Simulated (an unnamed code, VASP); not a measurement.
**One calculation of HC6, two programs**

INCAR

```
SYSTEM = HC6
ALGO = Normal
DIPOL = 0.5 0.5 0.315
EDIFF = 1E-6
ENCUT = 520
GGA = CA
IDIPOL = 3
ISIF = 2
ISMEAR = 0
LASPH = .True.
LCHARG = .True.
LDIPOL = .True.
LELF = .True.
LREAL = .False.
LVACPOTAV = .True.
LVHAR = .True.
LWAVE = .False.
NBANDS = 38
NELM = 60
PREC = Accurate
SIGMA = 0.1
```

The input KPOINTS:

```
k-points
0
Gamma
  6 3 1
  0 0 0
```

File POSCAR:

```
HC6
1.0
    4.8889075235      0.0000000000      0.0000000000
   -1.2222268809      8.7842777898      0.0000000000
    0.0000000000      0.0000000000     22.7472999250
C H
12 2
Direct
    0.0193593843      0.0774375370      0.1758450459
    0.5193593842      0.0774375370      0.1758450459
    0.2741992303      0.0967969212      0.2059521363
    0.7741992303      0.0967969212      0.2059521363
    0.2838789224      0.1355156897      0.2661663168
    0.7838789224      0.1355156897      0.2661663168
    0.0386178296      0.1544718076      0.2954947895
    0.5386178296      0.1544718076      0.2954947895
    0.0488209147      0.1952857701      0.3583563417
    0.5488209147      0.1952857701      0.3583563417
    0.3031079910      0.2124325380      0.3845423393
    0.8031079910      0.2124325380      0.3845423393
    0.0488209147      0.1434755077      0.5164261237
    0.0488209147      0.2470960325      0.5164261237
```

Input for the unnamed code:

```yaml
crystal:
  lattice:
    - [4.8889075235, 0.0, 0.0]
    - [-1.2222268809, 8.7842777898, 0.0]
    - [0.0, 0.0, 22.747299925]
  atoms:
    - { symbol: C, position: [0.0193593843, 0.077437537, 0.1758450459] }
    - { symbol: C, position: [0.5193593842, 0.077437537, 0.1758450459] }
    - { symbol: C, position: [0.2741992303, 0.0967969212, 0.2059521363] }
    - { symbol: C, position: [0.7741992303, 0.0967969212, 0.2059521363] }
    - { symbol: C, position: [0.2838789224, 0.1355156897, 0.2661663168] }
    - { symbol: C, position: [0.7838789224, 0.1355156897, 0.2661663168] }
    - { symbol: C, position: [0.0386178296, 0.1544718076, 0.2954947895] }
    - { symbol: C, position: [0.5386178296, 0.1544718076, 0.2954947895] }
    - { symbol: C, position: [0.0488209147, 0.1952857701, 0.3583563417] }
    - { symbol: C, position: [0.5488209147, 0.1952857701, 0.3583563417] }
    - { symbol: C, position: [0.303107991, 0.212432538, 0.3845423393] }
    - { symbol: C, position: [0.803107991, 0.212432538, 0.3845423393] }
    - { symbol: H, position: [0.0488209147, 0.1434755077, 0.5164261237] }
    - { symbol: H, position: [0.0488209147, 0.2470960325, 0.5164261237] }
basis:
  ecutwfc: 420
kpoints:
  mp_grid: { grid: [6, 3, 1] }
hamiltonian:
  xc: lda
  pseudopotentials: { kind: paw, paw: { folder: soft_1 } }
scf:
  occupations: { method: gaussian, width: 0.1 }
output:
  forces: true
  eigenvalues: true
efield:
  axis: 3
  dipole_correction: true
  ramp_width: 0.04
```

Alike in both runs: task single point; functional LDA; k mesh 6 × 3 × 1; occupations gaussian, width 0.1 eV; no spin polarisation.

|  | VASP | unnamed code |
| --- | --- | --- |
| version | VASP 6.6.1 | unnamed code |
| potentials or method | VASP PAW LDA potentials, release 64 (C, H) | scalar-relativistic, plane waves, PAW |
| plane-wave cutoff (eV) | 520 | 420 |
| valence electrons in the cell | 50 | 50 |

```csv
,VASP,unnamed code,unnamed code less VASP
gap on the k mesh at the Fermi level (eV),0.08,0.08,-0.002
least direct gap on the mesh (eV),0.08,0.08,-0.002
rms of the force components (eV/Å),1.118,1.127,+0.0090
```

The unnamed code warns that its potentials were made for another functional, while VASP's fit it. LDA's correlation is that of Perdew and Zunger in VASP and of Perdew and Wang (1992) in the unnamed code. Atom by atom the forces differ by 0.024 eV/Å (rms over components).

Cost of the runs:

|  | unnamed code | VASP |
| --- | --- | --- |
| wall time | 83 s | not given |
| run on | 1 thread | 1 core |
| processor | Arm Neoverse N1 | AMD EPYC 9R45 (Zen 5) |
| launch command | `dft run input.yaml --threads 1 --pin off --max-ram 3072MiB --backend cpu --events-out ev --progress --plain --runs-dir out` | `mpirun -np 1 vasp_std > vasp.out` |

Each run was timed once on a host shared with other jobs, which can slow it. A time includes anything else that the run computed. The unnamed code was a development build.
